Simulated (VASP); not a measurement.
# Ti (Fm-3m) in VASP: relaxation of cell and atoms with PBEsol

Aim: the relaxation of cell and atoms of Ti with PBEsol.

Everything below comes from runs of VASP 6.6.1. Logs are shortened: lines on timing, memory, paths and dates and some standing lists are left out, and cuts for length are marked.

### 1 The cell of the first run

Symmetry: Fm-3m, No. 225, cubic system. Conventional cell: a = 4.130 Å, b = 4.130 Å, c = 4.130 Å, α = 90.00°, β = 90.00°, γ = 90.00°. Within 3.8 Å of Ti (site symmetry m-3m) lie 12 Ti at 2.92 Å.

This isn't the form of Ti at room conditions, which is hcp.

### 2 Relaxation of cell and atoms, PBEsol

Contents of INCAR:

```
SYSTEM = Ti
ALGO = Normal
EDIFF = 1E-7
EDIFFG = -0.03
ENCUT = 500
GGA = PS
GGA_COMPAT = .False.
IBRION = 2
ISIF = 3
ISMEAR = -1
LASPH = .True.
LCHARG = .False.
LREAL = .False.
LWAVE = .False.
NELM = 120
NELMIN = 4
NSW = 80
PREC = Accurate
SIGMA = 0.1
```

Contents of KPOINTS:

```
k-points
0
Gamma
  6 6 6
  0 0 0
```

Contents of POSCAR:

```
Ti
1.0
    4.1300000000      0.0000000000      0.0000000000
    0.0000000000      4.1300000000      0.0000000000
    0.0000000000      0.0000000000      4.1300000000
Ti
4
Direct
    0.0000000000      0.0000000000      0.0000000000
    0.0000000000      0.5000000000      0.5000000000
    0.5000000000      0.0000000000      0.5000000000
    0.5000000000      0.5000000000      0.0000000000
```

Potentials or basis: VASP PAW PBE potentials, release 64 (Ti_sv).

Started as:

```
$ cat potpaw_PBE.64/Ti_sv/POTCAR > POTCAR
$ mpirun -np 1 vasp_std > vasp.out
```

OUTCAR:

```text
SYSTEM = Ti
   EDIFF = 1E-7
   EDIFFG = -0.03
   ENCUT = 500
   GGA = PS
   IBRION = 2
   ISIF = 3
   ISMEAR = -1
   LASPH = .True.
   LREAL = .False.
   NELM = 120
   NELMIN = 4
   NSW = 80
   PREC = Accurate

 ion  position               nearest neighbor table
   1  0.000  0.000  0.000-   2 2.92   3 2.92   4 2.92   2 2.92   3 2.92   2 2.92   4 2.92   2 2.92
                             3 2.92   4 2.92   3 2.92   4 2.92
   2  0.000  0.500  0.500-   1 2.92   3 2.92   4 2.92   1 2.92   4 2.92   1 2.92   3 2.92   1 2.92
                             3 2.92   4 2.92   4 2.92   3 2.92
   3  0.500  0.000  0.500-   1 2.92   2 2.92   4 2.92   1 2.92   4 2.92   2 2.92   4 2.92   4 2.92
                             1 2.92   2 2.92   1 2.92   2 2.92
   4  0.500  0.500  0.000-   1 2.92   2 2.92   3 2.92   2 2.92   3 2.92   1 2.92   3 2.92   3 2.92
                             1 2.92   2 2.92   2 2.92   1 2.92

  LATTYP: Found a simple cubic cell.
 ALAT       =     4.1300000000

  Lattice vectors:

 A1 = (   4.1300000000,   0.0000000000,   0.0000000000)
 A2 = (   0.0000000000,   4.1300000000,   0.0000000000)
 A3 = (   0.0000000000,   0.0000000000,   4.1300000000)

Analysis of symmetry for initial positions (statically):
=====================================================================
 Subroutine PRICEL returns following result:

  LATTYP: Found a face centered cubic cell.
 ALAT       =     4.1300000000

  Lattice vectors:

 A1 = (   2.0650000000,  -2.0650000000,   0.0000000000)
 A2 = (   2.0650000000,   0.0000000000,   2.0650000000)
 A3 = (   0.0000000000,  -2.0650000000,   2.0650000000)

   4 primitive cells build up your supercell.

 Routine SETGRP: Setting up the symmetry group for a
 simple cubic supercell.

 Subroutine GETGRP returns: Found 48 space group operations
 (whereof 48 operations were pure point group operations)
 out of a pool of 48 trial point group operations.

The static configuration has the point symmetry O_h .

Analysis of symmetry for dynamics (positions and initial velocities):
=====================================================================
 Subroutine PRICEL returns following result:

  LATTYP: Found a face centered cubic cell.
 ALAT       =     4.1300000000

  Lattice vectors:

 A1 = (   2.0650000000,  -2.0650000000,   0.0000000000)
 A2 = (   2.0650000000,   0.0000000000,   2.0650000000)
 A3 = (   0.0000000000,  -2.0650000000,   2.0650000000)

   4 primitive cells build up your supercell.

 Routine SETGRP: Setting up the symmetry group for a
 simple cubic supercell.

[... 84 lines left out ...]
   ions per type =               4
   NGX,Y,Z   is equivalent  to a cutoff of  12.08, 12.08, 12.08 a.u.
   NGXF,Y,Z  is equivalent  to a cutoff of  24.15, 24.15, 24.15 a.u.
 SYSTEM =  Ti
   PREC   = accura    normal or accurate (medium, high low for compatibility)
   ISTART =      0    job   : 0-new  1-cont  2-samecut
   ICHARG =      2    charge: 1-file 2-atom 10-const
   ISPIN  =      1    spin polarized calculation?
   LNONCOLLINEAR =      F non collinear calculations
   LSORBIT =      F    spin-orbit coupling
   LASPH  =      T    aspherical Exc in radial PAW
   ENCUT  =  500.0 eV  36.75 Ry    6.06 a.u.   7.53  7.53  7.53*2*pi/ulx,y,z
   NELM   =    120;   NELMIN=  4; NELMDL= -5     # of ELM steps
   EDIFF  = 0.1E-06   stopping-criterion for ELM
   LREAL  =      F    real-space projection
   EDIFFG = -.3E-01   stopping-criterion for IOM
   NSW    =     80    number of steps for IOM
   IBRION =      2    ionic relax: 0-MD 1-quasi-New 2-CG
   NFREE  =      1    steps in history (QN), initial steepest desc. (CG)
   ISIF   =      3    stress and relaxation
   ISYM   =      2    0-nonsym 1-usesym 2-fastsym
   POTIM  = 0.5000    time-step for ionic-motion
   TEBEG  =    0.0;   TEEND  =   0.0 temperature during run
   PSTRESS=    0.0 pullay stress
   NELECT =      48.0000    total number of electrons
   NUPDOWN=      -1.0000    fix difference up-down
   EMIN   =  10.00;   EMAX   =-10.00  energy-range for DOS
   EFERMI =   0.00;   METHOD = LEGACY
   ISMEAR =    -1;   SIGMA  =   0.10  broadening in eV -4-tet -1-fermi 0-gaus
   EFERMI_NEDOS =   21; number of points for ismear=-14 and -15
   IALGO  =     38    algorithm
   IMIX   =      4    mixing-type and parameters
     AMIX     =   0.40;   BMIX     =  1.00
     AMIX_MAG =   1.60;   BMIX_MAG =  1.00
  volume/ion in A,a.u.               =      17.61       118.85
  Fermi-wavevector in a.u.,A,eV,Ry     =   1.440584  2.722309 28.235921  2.075282
  Thomas-Fermi vector in A             =   2.559312
   LORBIT       =      0    0 simple, 1 ext, 2 COOP (PROOUT), +10 PAW based schemes
   GGA     = PS    functional components
   LHFCALC =     F    Hartree Fock is set to
   AEXX    =    0.0000 exact exchange contribution
   IVDW    =     0    specifies the selected vdW correction
   LEPSILON=     F    determine dielectric tensor
   LRPA    =     F    only Hartree local field effects (RPA)
 conjugate gradient relaxation of ions
 non-spin polarized calculation
  energy-cutoff  :      500.00
  volume of cell :       70.44
 maximum number of plane-waves:      1811
   NGX = 15   NGY = 15   NGZ = 15

--------------------------------------- Ionic step        1  -------------------------------------------

 number of electron      48.0000038 magnetization

 Free energy of the ion-electron system (eV)
  ---------------------------------------------------
  ext. energy  EPLUGINS =         0.00000000
  ---------------------------------------------------
  free energy    TOTEN  =       -33.18254249 eV

  energy without entropy =      -32.95682685  energy(sigma->0) =      -33.06968467

------------------------ aborting loop because EDIFF is reached ----------------------------------------

  FORCE on cell =-STRESS in cart. coord.  units (eV):
  Direction    XX          YY          ZZ          XY          YZ          ZX
  --------------------------------------------------------------------------------------
  -------------------------------------------------------------------------------------
  Total       -2.5071184     -2.5071184     -2.5071184      0.0000000     -0.0000000      0.0000000
  in kB      -57.0210576    -57.0210576    -57.0210576      0.0000000     -0.0000000      0.0000000
  external PRESSURE =     -57.0210576 kB  Pullay stress =       0.0000000 kB
[... 63 lines left out ...]
--------------------------------------- Ionic step        3  -------------------------------------------

 number of electron      48.0000007 magnetization

 Free energy of the ion-electron system (eV)
  ---------------------------------------------------
  ext. energy  EPLUGINS =         0.00000000
  ---------------------------------------------------
  free energy    TOTEN  =       -33.25234242 eV

  energy without entropy =      -33.04119350  energy(sigma->0) =      -33.14676796

 E-fermi :   8.5516     XC(G=0): -11.8329

 val. band max:        8.5332359264   @ k =   0.5000   0.3333   0.3333
 cond. band min:       8.5559130878   @ k =   0.3333   0.3333   0.3333
 fundamental gap:      0.0226771613
 Fermi energy:         8.5516110005

 k-point     1 :       0.0000    0.0000    0.0000
  band No.  band energies     occupation
      1     -47.8697      2.00000
      2     -47.6747      2.00000
      3     -47.6747      2.00000
      4     -47.6747      2.00000
      5     -24.4936      2.00000
      6     -24.4936      2.00000
[... 640 lines left out ...]
  FREE ENERGIE OF THE ION-ELECTRON SYSTEM (eV)
  ---------------------------------------------------
  free  energy   TOTEN  =       -33.2523424180 eV

  energy  without entropy=      -33.0411934993  energy(sigma->0) =      -33.14676796

 reached required accuracy - stopping structural energy minimisation
```

CONTCAR:

```text
Ti
   1.00000000000000
     4.0551077982286703   -0.0000000000000000    0.0000000000000000
     0.0000000000000000    4.0551077982286703   -0.0000000000000000
    -0.0000000000000000   -0.0000000000000000    4.0551077982286703
  Ti
     4
Direct
     0.0000000000000000    0.0000000000000000    0.0000000000000000
     0.0000000000000000    0.5000000000000000    0.5000000000000000
     0.5000000000000000    0.0000000000000000    0.5000000000000000
     0.5000000000000000    0.5000000000000000    0.0000000000000000

  0.00000000E+00  0.00000000E+00  0.00000000E+00
  0.00000000E+00  0.00000000E+00  0.00000000E+00
  0.00000000E+00  0.00000000E+00  0.00000000E+00
  0.00000000E+00  0.00000000E+00  0.00000000E+00
```

Wall time 2.3 min (1 thread of Intel Xeon 8481C, shared host); peak memory 0.18 GiB.

Results:

```
Free energy                           : -33.2523 eV
Relaxed volume                        : 16.67 Å³/atom
Relaxed cell                          : a = 4.055 Å, b = 4.055 Å, c = 4.055 Å, α = 90.00°, β = 90.00°, γ = 90.00°
Space group after relaxing (to 0.1 Å) : Fm-3m (No. 225)
Energy gained by relaxing             : 17.4 meV/atom
Ionic steps                           : 3
Pressure after relaxing               : 0.0 GPa
```

Step by step:
| step | energy change (eV) | largest force (eV/Å) | pressure (GPa) | volume (Å³) |
| --- | --- | --- | --- | --- |
| 1 | 0.0000 | 0.0000 | -5.70 | 70.44 |
| 2 | -0.0370 | 0.0000 | 4.44 | 64.25 |
| 3 | -0.0698 | 0.0000 | -0.02 | 66.68 |

Final structure:
```xyz
4
Lattice="4.0551 0.0000 0.0000 0.0000 4.0551 0.0000 0.0000 0.0000 4.0551" Properties=species:S:1:pos:R:3 pbc="T T T"
Ti    0.0000    0.0000    0.0000
Ti    0.0000    2.0276    2.0276
Ti    2.0276    0.0000    2.0276
Ti    2.0276    2.0276    0.0000
```

Caveat: the highest band is partly filled, so the run has too few bands; the PAW data sets were made with another functional, which shifts forces and pressure a little.
